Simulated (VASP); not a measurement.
# BN (P2_1/c) in VASP: further runs, part 2 of 2

VASP 6.6.1.

## 3. Single point, PBE (engineering shear strain xz -0.1050, normal strain along z +0.0000)

INCAR reads:

```
SYSTEM = BN
PREC = Accurate
ENCUT = 600
EDIFF = 1E-6
ISMEAR = 0
SIGMA = 0.05
LREAL = .False.
LASPH = .True.
NELM = 120
ALGO = Normal
ISIF = 2
LWAVE = .False.
LCHARG = .False.
GGA = PE
NBANDS = 26
GGA_COMPAT = .False.
```

KPOINTS reads:

```
Automatic mesh
0
Gamma
  6 6 10
  0 0 0
```

POSCAR reads:

```
BN
1.0
    4.4226829661      0.0000000000     -0.2321908557
    0.0000000000      4.4226829661      0.0000000000
   -0.1338326592      0.0000000000      2.5491935092
B N
4 4
Direct
    0.1742811368      0.8257188632      0.5000000000
    0.3257188632      0.3257188632      0.0000000000
    0.6742811368      0.6742811368      0.0000000000
    0.8257188632      0.1742811368      0.5000000000
    0.8126115048      0.8126115048      0.5000000000
    0.3126115048      0.6873884952      0.0000000000
    0.6873884952      0.3126115048      0.0000000000
    0.1873884952      0.1873884952      0.5000000000
```

Potentials or basis: VASP PAW PBE potentials, release 64 (B, N).

Started as:

```bash
cat potpaw_PBE.64/B/POTCAR potpaw_PBE.64/N/POTCAR > POTCAR
mpirun -np 1 vasp_std > vasp.out
```

OUTCAR:

```text
SYSTEM = BN
   PREC = Accurate
   ENCUT = 600
   EDIFF = 1E-6
   ISMEAR = 0
   LREAL = .False.
   LASPH = .True.
   NELM = 120
   ISIF = 2
   GGA = PE

 ion  position               nearest neighbor table
   1  0.174  0.826  0.500-   6 1.49   6 1.59   8 1.60   5 1.60
   2  0.326  0.326  0.000-   8 1.49   8 1.59   6 1.60   7 1.60
   3  0.674  0.674  0.000-   5 1.49   5 1.59   7 1.60   6 1.60
   4  0.826  0.174  0.500-   7 1.49   7 1.59   5 1.60   8 1.60
   5  0.813  0.813  0.500-   3 1.49   3 1.59   4 1.60   1 1.60
   6  0.313  0.687  0.000-   1 1.49   1 1.59   2 1.60   3 1.60
   7  0.687  0.313  0.000-   4 1.49   4 1.59   3 1.60   2 1.60
   8  0.187  0.187  0.500-   2 1.49   2 1.59   1 1.60   4 1.60

  LATTYP: Found a simple monoclinic cell.
 ALAT       =     2.5527041991
 B/A-ratio  =     1.7325481612
 C/A-ratio  =     1.7349341861
 COS(beta)  =    -0.1047113892

  Lattice vectors:

 A1 = (  -0.1338326592,   0.0000000000,   2.5491935092)
 A2 = (   0.0000000000,  -4.4226829661,   0.0000000000)
 A3 = (   4.4226829661,   0.0000000000,  -0.2321908557)

Analysis of symmetry for initial positions (statically):
=====================================================================
 Subroutine PRICEL returns:
 Original cell was already a primitive cell.

 Routine SETGRP: Setting up the symmetry group for a
 simple monoclinic supercell.

 Subroutine GETGRP returns: Found  4 space group operations
 (whereof  2 operations were pure point group operations)
 out of a pool of  4 trial point group operations.

The static configuration has the point symmetry S_2 .
 The point group associated with its full space group is C_2h.

Analysis of symmetry for dynamics (positions and initial velocities):
=====================================================================
 Subroutine PRICEL returns:
 Original cell was already a primitive cell.

 Routine SETGRP: Setting up the symmetry group for a
 simple monoclinic supercell.

 Subroutine GETGRP returns: Found  4 space group operations
 (whereof  2 operations were pure point group operations)
 out of a pool of  4 trial point group operations.

The dynamic configuration has the point symmetry S_2 .
 The point group associated with its full space group is C_2h.

 Subroutine INISYM returns: Found  4 space group operations
 (whereof  2 operations are pure point group operations),
 and found     1 'primitive' translations

----------------------------------------------------------------------------------------

                                     Primitive cell

  volume of cell :      49.7251

  direct lattice vectors                    reciprocal lattice vectors
     4.422682966  0.000000000 -0.232190856     0.226732026  0.000000000  0.011903431
     0.000000000  4.422682966  0.000000000     0.000000000  0.226107096  0.000000000
    -0.133832659  0.000000000  2.549193509     0.020651670  0.000000000  0.393365142

  length of vectors
     4.428773782  4.422682966  2.552704199     0.227044276  0.226107096  0.393906876

  position of ions in fractional coordinates (direct lattice)
     0.174281137  0.825718863  0.500000000
     0.325718863  0.325718863  0.000000000
     0.674281137  0.674281137  0.000000000
[... 37 lines left out ...]

 Subroutine IBZKPT returns following result:
 ===========================================

 Found    128 irreducible k-points:

 Following reciprocal coordinates:
            Coordinates               Weight
  0.000000  0.000000  0.000000      1.000000
  0.166667  0.000000  0.000000      2.000000
  0.333333  0.000000  0.000000      2.000000
  0.500000  0.000000  0.000000      1.000000
  0.000000  0.166667  0.000000      2.000000
  0.166667  0.166667  0.000000      4.000000
[... 16 lines left out ...]
  0.000000  0.166667  0.100000      4.000000
  0.166667  0.166667  0.100000      4.000000
 [... further k-points ...]
   k-points           NKPTS =    128   k-points in BZ     NKDIM =    128   number of bands    NBANDS=     26
   number of dos      NEDOS =    301   number of ions     NIONS =      8
   total plane-waves  NPLWV =  25920
   dimension x,y,z NGX =    36 NGY =   36 NGZ =   20
   dimension x,y,z NGXF=    72 NGYF=   72 NGZF=   40
   ions per type =               4   4
   NGX,Y,Z   is equivalent  to a cutoff of  13.51, 13.53, 13.03 a.u.
   NGXF,Y,Z  is equivalent  to a cutoff of  27.03, 27.06, 26.05 a.u.
 SYSTEM =  BN
   PREC   = accura    normal or accurate (medium, high low for compatibility)
   ISTART =      0    job   : 0-new  1-cont  2-samecut
   ICHARG =      2    charge: 1-file 2-atom 10-const
   ISPIN  =      1    spin polarized calculation?
   LNONCOLLINEAR =      F non collinear calculations
   LSORBIT =      F    spin-orbit coupling
   LASPH  =      T    aspherical Exc in radial PAW
   ENCUT  =  600.0 eV  44.10 Ry    6.64 a.u.   8.85  8.83  5.10*2*pi/ulx,y,z
   NELM   =    120;   NELMIN=  2; NELMDL= -5     # of ELM steps
   EDIFF  = 0.1E-05   stopping-criterion for ELM
   LREAL  =      F    real-space projection
[... 7 lines left out ...]
   TEBEG  =    0.0;   TEEND  =   0.0 temperature during run
   PSTRESS=    0.0 pullay stress
   NELECT =      32.0000    total number of electrons
   NUPDOWN=      -1.0000    fix difference up-down
   EMIN   =  10.00;   EMAX   =-10.00  energy-range for DOS
   EFERMI =   0.00;   METHOD = LEGACY
   ISMEAR =     0;   SIGMA  =   0.05  broadening in eV -4-tet -1-fermi 0-gaus
   EFERMI_NEDOS =   21; number of points for ismear=-14 and -15
   IALGO  =     38    algorithm
   IMIX   =      4    mixing-type and parameters
     AMIX     =   0.40;   BMIX     =  1.00
     AMIX_MAG =   1.60;   BMIX_MAG =  1.00
  volume/ion in A,a.u.               =       6.22        41.95
  Fermi-wavevector in a.u.,A,eV,Ry     =   1.413404  2.670946 27.180497  1.997710
  Thomas-Fermi vector in A             =   2.535053
   LORBIT       =      0    0 simple, 1 ext, 2 COOP (PROOUT), +10 PAW based schemes
   GGA     = PE    functional components
   LHFCALC =     F    Hartree Fock is set to
   AEXX    =    0.0000 exact exchange contribution
   IVDW    =     0    specifies the selected vdW correction
   LEPSILON=     F    determine dielectric tensor
   LRPA    =     F    only Hartree local field effects (RPA)
 non-spin polarized calculation
 Gauss-broadening in eV      SIGMA  =   0.05
  energy-cutoff  :      600.00
  volume of cell :       49.73
 maximum number of plane-waves:      1680
   NGX = 17   NGY = 17   NGZ = 11

 number of electron      32.0000007 magnetization

 Free energy of the ion-electron system (eV)
  ---------------------------------------------------
  ext. energy  EPLUGINS =         0.00000000
  ---------------------------------------------------
  free energy    TOTEN  =       -68.40704526 eV

  energy without entropy =      -68.40704526  energy(sigma->0) =      -68.40704526

 E-fermi :   7.3813     XC(G=0): -12.4677

 val. band max:        7.0933480899   @ k =   0.0000   0.0000   0.0000
 cond. band min:      11.7030345227   @ k =  -0.0000   0.0000   0.3000
 fundamental gap:      4.6096864327
 Fermi energy:         7.3812507901

 k-point     1 :       0.0000    0.0000    0.0000
  band No.  band energies     occupation
      1     -13.1905      2.00000
      2      -9.2216      2.00000
      3      -9.1530      2.00000
      4      -8.8817      2.00000
      5      -2.9721      2.00000
      6      -2.2775      2.00000
[... 685 lines left out ...]
     25      18.4912      0.00000
     26      19.1499      0.00000

 [... further k-points ...]

------------------------ aborting loop because EDIFF is reached ----------------------------------------

  FORCE on cell =-STRESS in cart. coord.  units (eV):
  Direction    XX          YY          ZZ          XY          YZ          ZX
  --------------------------------------------------------------------------------------
  -------------------------------------------------------------------------------------
  Total        1.2861717      0.4178276      0.8828624      0.0000000      0.0000000     11.2551811
  in kB       41.4413409     13.4626933     28.4464349      0.0000000      0.0000000    362.6497016
  external PRESSURE =      27.7834897 kB  Pullay stress =       0.0000000 kB

 VOLUME and BASIS-vectors are now :
 -----------------------------------------------------------------------------
  energy-cutoff  :      600.00
  volume of cell :       49.73
      direct lattice vectors                 reciprocal lattice vectors
     4.422682966  0.000000000 -0.232190856     0.226732026  0.000000000  0.011903431
     0.000000000  4.422682966  0.000000000     0.000000000  0.226107096  0.000000000
    -0.133832659  0.000000000  2.549193509     0.020651670  0.000000000  0.393365142

 POSITION                                       TOTAL-FORCE (eV/Angst)
 -----------------------------------------------------------------------------------
      0.70387      3.65189      1.23413        -0.109840      0.159081     -0.363753
      1.44055      1.44055     -0.07563         0.109840      0.159081      0.363753
      2.98213      2.98213     -0.15656        -0.109840     -0.159081     -0.363753
      3.58498      0.77079      1.08287         0.109840     -0.159081      0.363753
      3.52701      3.59392      1.08592         0.107057      0.242271      0.663736
      1.38258      3.04010     -0.07259         0.107057     -0.242271      0.663736
      3.04010      1.38258     -0.15961        -0.107057      0.242271     -0.663736
      0.76184      0.82876      1.23109        -0.107057     -0.242271     -0.663736
 -----------------------------------------------------------------------------------
    total drift:                                0.000000     -0.000000     -0.000000

  FREE ENERGIE OF THE ION-ELECTRON SYSTEM (eV)
  ---------------------------------------------------
  free  energy   TOTEN  =       -68.4070452571 eV

  energy  without entropy=      -68.4070452571  energy(sigma->0) =      -68.40704526
```

It took 3.9 min on 1 thread of Intel Xeon 8259CL, shared host; peak memory 0.27 GiB.

What came out:

| Property | Result |
| --- | --- |
| Free energy | -68.4070 eV |
| Pressure | 2.8 GPa |
| Largest force | 0.715 eV/Å |
| Band gap on the k mesh | 4.61 eV (least direct gap 5.67 eV) |

Forces on the atoms (eV/Å):
```
B   -0.110  0.159 -0.364
B    0.110  0.159  0.364
B   -0.110 -0.159 -0.364
B    0.110 -0.159  0.364
N    0.107  0.242  0.664
N    0.107 -0.242  0.664
N   -0.107  0.242 -0.664
N   -0.107 -0.242 -0.664
```

Caveat: the cell differs from its parent crystal (engineering shear strain xz -0.1050, normal strain along z +0.0000). A k mesh can miss the band edges.

## 4. Single point, PBE (engineering shear strain xz -0.0700, normal strain along z +0.0000)

INCAR reads:

```
  PREC = Accurate
  ENCUT = 600
  EDIFF = 1E-6
  ISMEAR = 0
  SIGMA = 0.05
  LREAL = False
  LASPH = True
  NELM = 120
  ALGO = Normal
  ISIF = 2
  LWAVE = False
  LCHARG = False
  GGA = PE
  NBANDS = 26
  GGA_COMPAT = False
```

KPOINTS reads:

```
regular mesh
0
Gamma
  6 6 10
```

POSCAR, as its differences from that of step 3:

```diff
@@ -2,5 +2,5 @@
 1.0
-    4.4226829661      0.0000000000     -0.2321908557
+    4.4226829661      0.0000000000     -0.1547939038
     0.0000000000      4.4226829661      0.0000000000
-   -0.1338326592      0.0000000000      2.5491935092
+   -0.0892217728      0.0000000000      2.5491935092
 B N
```

Started as:

```bash
cat potpaw_PBE.64/B/POTCAR potpaw_PBE.64/N/POTCAR > POTCAR
mpirun -np 1 vasp_std > vasp.out
```

Run time: 3.8 min. Hardware: 1 thread of Intel Xeon 8259CL, shared host; peak memory 0.27 GiB.

The run converged. Its results:

* Free energy: -68.7381 eV
* Pressure: 1.3 GPa
* Largest force: 0.452 eV/Å
* Band gap on the k mesh: 4.70 eV (least direct gap 5.79 eV)

Forces in eV/Å, atoms in the order of the input:
```
B   -0.051  0.072 -0.237
B    0.051  0.072  0.237
B   -0.051 -0.072 -0.237
B    0.051 -0.072  0.237
N    0.047  0.106  0.437
N    0.047 -0.106  0.437
N   -0.047  0.106 -0.437
N   -0.047 -0.106 -0.437
```

Stress tensor (GPa, compression positive):
```
 1.87  0.00 24.21
 0.00  0.64  0.00
24.21  0.00  1.36
```

Levels at points of the mesh, in eV from the valence-band top:
```
           k point  band 14  band 15  band 16  band 17  band 18  band 19
(0.00, 0.00, 0.00)    -0.25    -0.11     0.00     7.03     7.04     8.30
(0.50, 0.00, 0.00)    -1.55    -1.34    -1.34     7.89     7.89     8.21
(0.00, 0.50, 0.00)    -1.73    -1.19    -1.19     7.87     7.87     8.29
(0.50, 0.50, 0.00)    -2.69    -2.57    -2.57     7.35     7.35     8.19
(0.00, 0.00, 0.50)    -4.27    -3.43    -3.43     6.42     6.42     9.93
(0.50, 0.00, 0.50)    -3.04    -2.83    -1.73     5.69     7.79     8.36
(0.00, 0.50, 0.50)    -3.66    -2.32    -2.32     6.73     6.73     8.64
(0.50, 0.50, 0.50)    -3.17    -2.36    -2.36     5.82     5.82     7.01
```

Caveat: the cell differs from its parent crystal (engineering shear strain xz -0.0700, normal strain along z +0.0000). A k mesh can miss the band edges.

## 5. Summary

| cell | gap on the mesh (eV) | pressure (GPa) | largest force (eV/Å) |
| --- | --- | --- | --- |
| a = 4.434, b = 4.423, c = 2.555 Å, angles 90.0, 98.0, 90.0°, 8 atoms | 4.48 | 4.9 | 1.02 |
| a = 4.429, b = 4.423, c = 2.553 Å, angles 90.0, 96.0, 90.0°, 8 atoms | 4.61 | 2.8 | 0.71 |
| a = 4.425, b = 4.423, c = 2.551 Å, angles 90.0, 94.0, 90.0°, 8 atoms | 4.70 | 1.3 | 0.45 |

Alike in all rows: task single point; level PBE; potentials or basis VASP PAW PBE potentials, release 64 (B, N); no spin polarisation; k mesh 6 × 6 × 10; cutoff (eV) 600; smearing gaussian 0.05 eV.

Caveats: the stress differs along the axes, from 2 to 7 GPa (at least some runs); forces of over 1 eV/Å act on the atoms, so gaps and moduli don't describe the material at rest (at least some runs).

Absolute energies hang on the potentials; compare differences alone.
